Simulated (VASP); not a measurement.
# CoSi2 (I4/mmm) in VASP: further runs, part 2 of 2

VASP 6.6.1. Earlier steps stand in the parts before.

**5. Single point, PBEsol (uniaxial strain along c: +4.5 %)**

INCAR reads:

```
PREC = Accurate
ENCUT = 520
EDIFF = 1E-6
ISMEAR = 0
SIGMA = 0.1
LREAL = False
LASPH = True
NELM = 80
ALGO = Normal
ISIF = 2
LWAVE = False
LCHARG = False
GGA = PS
NBANDS = 26
```

KPOINTS reads:

```
Automatic mesh
0
Gamma
  10 10 8
```

POSCAR reads:

```
CoSi2
1.0
    2.6263711090      2.6263711090      0.0000000000
   -2.6263711090      2.6263711090      0.0000000000
    0.0000000000      0.0000000000      5.5515707892
Co Si
2 4
Direct
    0.0000000000      0.0000000000      0.0000000000
    0.5000000000      0.5000000000      0.5000000000
    0.0000000000      0.5000000000      0.7500000000
    0.5000000000      0.0000000000      0.7500000000
    0.5000000000      0.0000000000      0.2500000000
    0.0000000000      0.5000000000      0.2500000000
```

Potentials or basis: VASP PAW PBE potentials, release 64 (Co, Si).

Launch:

```
> cat potpaw_PBE.64/Co/POTCAR potpaw_PBE.64/Si/POTCAR > POTCAR
> mpirun -np 1 vasp_std > vasp.out
```

OUTCAR:

```text
PREC = Accurate
   ENCUT = 520
   EDIFF = 1E-6
   ISMEAR = 0
   LREAL = False
   LASPH = True
   NELM = 80
   ISIF = 2
   GGA = PS

 ion  position               nearest neighbor table
   1  0.000  0.000  0.000-   3 2.32   4 2.32   5 2.32   6 2.32   3 2.32   6 2.32   4 2.32   5 2.32

   2  0.500  0.500  0.500-   3 2.32   4 2.32   5 2.32   6 2.32   4 2.32   5 2.32   3 2.32   6 2.32

   3  0.000  0.500  0.750-   1 2.32   2 2.32   1 2.32   2 2.32   4 2.63   4 2.63   4 2.63   4 2.63
                             6 2.78   6 2.78
   4  0.500  0.000  0.750-   1 2.32   2 2.32   2 2.32   1 2.32   3 2.63   3 2.63   3 2.63   3 2.63
                             5 2.78   5 2.78
   5  0.500  0.000  0.250-   1 2.32   2 2.32   2 2.32   1 2.32   6 2.63   6 2.63   6 2.63   6 2.63
                             4 2.78   4 2.78
   6  0.000  0.500  0.250-   1 2.32   2 2.32   1 2.32   2 2.32   5 2.63   5 2.63   5 2.63   5 2.63
                             3 2.78   3 2.78

  LATTYP: Found a simple tetragonal cell.
 ALAT       =     3.7142496422
 C/A-ratio  =     1.4946681898

  Lattice vectors:

 A1 = (   2.6263711090,   2.6263711090,   0.0000000000)
 A2 = (  -2.6263711090,   2.6263711090,   0.0000000000)
 A3 = (   0.0000000000,   0.0000000000,   5.5515707892)
[... 204 lines left out ...]
 fundamental gap:      0.0062360913
 Fermi energy:        10.0285284185

 k-point     1 :       0.0000    0.0000    0.0000
  band No.  band energies     occupation
      1      -3.1191      2.00000
      2       0.4510      2.00000
      3       2.7937      2.00000
      4       4.0641      2.00000
      5       5.8668      2.00000
      6       5.8668      2.00000
[... 685 lines left out ...]
     25      15.5104      0.00000
     26      16.0998      0.00000

 [... further k-points ...]

------------------------ aborting loop because EDIFF is reached ----------------------------------------

  FORCE on cell =-STRESS in cart. coord.  units (eV):
  Direction    XX          YY          ZZ          XY          YZ          ZX
  --------------------------------------------------------------------------------------
  -------------------------------------------------------------------------------------
  Total       -0.9463844     -0.9463844     -3.4154280      0.0000000      0.0000000      0.0000000
  in kB      -19.7979446    -19.7979446    -71.4492475      0.0000000      0.0000000      0.0000000
  external PRESSURE =     -37.0150456 kB  Pullay stress =       0.0000000 kB

 VOLUME and BASIS-vectors are now :
 -----------------------------------------------------------------------------
  energy-cutoff  :      520.00
  volume of cell :       76.59
      direct lattice vectors                 reciprocal lattice vectors
     2.626371109  2.626371109  0.000000000     0.190376752  0.190376752  0.000000000
    -2.626371109  2.626371109  0.000000000    -0.190376752  0.190376752  0.000000000
     0.000000000  0.000000000  5.551570789     0.000000000  0.000000000  0.180129199

 POSITION                                       TOTAL-FORCE (eV/Angst)
 -----------------------------------------------------------------------------------
      0.00000      0.00000      0.00000         0.000000     -0.000000      0.000000
      0.00000      2.62637      2.77579         0.000000      0.000000     -0.000000
     -1.31319      1.31319      4.16368        -0.000000      0.000000      0.000000
      1.31319      1.31319      4.16368        -0.000000      0.000000      0.000000
      1.31319      1.31319      1.38789        -0.000000      0.000000      0.000000
     -1.31319      1.31319      1.38789        -0.000000      0.000000     -0.000000
 -----------------------------------------------------------------------------------
    total drift:                               -0.000000      0.000000      0.000000

  FREE ENERGIE OF THE ION-ELECTRON SYSTEM (eV)
  ---------------------------------------------------
  free  energy   TOTEN  =       -41.9081812952 eV

  energy  without entropy=      -41.8984097730  energy(sigma->0) =      -41.90329553
```

stdout:

```text
POSCAR found type information on POSCAR CoSi
 POSCAR found :  2 types and       6 ions
 scaLAPACK will be used
 -----------------------------------------------------------------------------
|                                                                             |
|                                                                             |
|     You enforced a specific xc type in the INCAR file but a different       |
|     I HOPE YOU KNOW WHAT YOU ARE DOING!                                     |
|                                                                             |
 -----------------------------------------------------------------------------

 LDA part: xc-table for (Slater+PW92), standard interpolation
 POSCAR, INCAR and KPOINTS ok, starting setup
 FFT: planning ... GRIDC
 FFT: planning ... GRID_SOFT
 FFT: planning ... GRID
 WAVECAR not read
 entering main loop
```

Wall time 1.8 min (1 thread of AMD EPYC 9R45 (Zen 5), shared host); peak memory 0.26 GiB.

What came out:

```
Free energy            : -41.9082 eV
Pressure               : -3.7 GPa
Band gap on the k mesh : zero (bands 17 and 18 overlap by 3.31 eV)
```

Levels at points of the mesh, in eV from the Fermi level:
```tsv
k point	band 13	band 14	band 15	band 16	band 17	band 18	band 19	band 20	band 21	band 22
(0.00, 0.00, 0.00)	-2.02	-1.77	-1.28	0.85	1.86	2.98	3.05	3.20	3.20	3.64
(0.50, 0.00, 0.00)	-1.49	-1.49	-1.27	-1.27	0.46	0.46	2.82	2.82	3.97	3.97
(0.50, 0.50, 0.00)	-1.88	-1.88	-1.79	-1.79	-1.32	-1.32	1.47	1.47	2.81	2.81
(0.00, 0.00, 0.50)	-0.65	-0.65	-0.27	-0.27	-0.27	-0.27	1.62	1.62	3.22	3.22
(0.50, 0.00, 0.50)	-1.58	-1.58	-0.70	-0.70	-0.26	-0.26	2.74	2.74	3.24	3.24
(0.50, 0.50, 0.50)	-1.79	-1.79	-1.35	-1.35	-0.78	-0.78	3.42	3.42	3.42	3.42
```

Caveat: the cell differs from its parent crystal (uniaxial strain along c: +4.5 %); the stress differs along the axes, from -7 to -2 GPa; the PAW data sets were made with another functional, which shifts forces and pressure a little; the run has no spin polarisation.

**6. Summary**

| cell | gap on the mesh (eV) | pressure (GPa) |
| --- | --- | --- |
| a = 3.715, b = 3.715, c = 5.472 Å, 6 atoms | none | -1.2 |
| a = 3.695, b = 3.695, c = 5.552 Å, 6 atoms | none | -1.8 |
| a = 3.728, b = 3.728, c = 5.472 Å, 6 atoms | none | -2.5 |
| a = 3.714, b = 3.714, c = 5.552 Å, 6 atoms | none | -3.7 |

Alike in all rows: task single point; level PBEsol; potentials or basis VASP PAW PBE potentials, release 64 (Co, Si); no spin polarisation; k mesh 10 × 10 × 8; cutoff (eV) 520; smearing gaussian 0.1 eV.

Caveats: the PAW data sets were made with another functional, which shifts forces and pressure a little; the run has no spin polarisation; the stress differs along the axes, from -6 to 0 GPa (at least some runs); the stress differs along the axes, from -7 to -2 GPa (at least some runs).

Total energies depend on the potentials used, so only differences within one code and one set of settings carry meaning.

The gap in the log of VASP goes by the Fermi energy; the results here count the filled bands.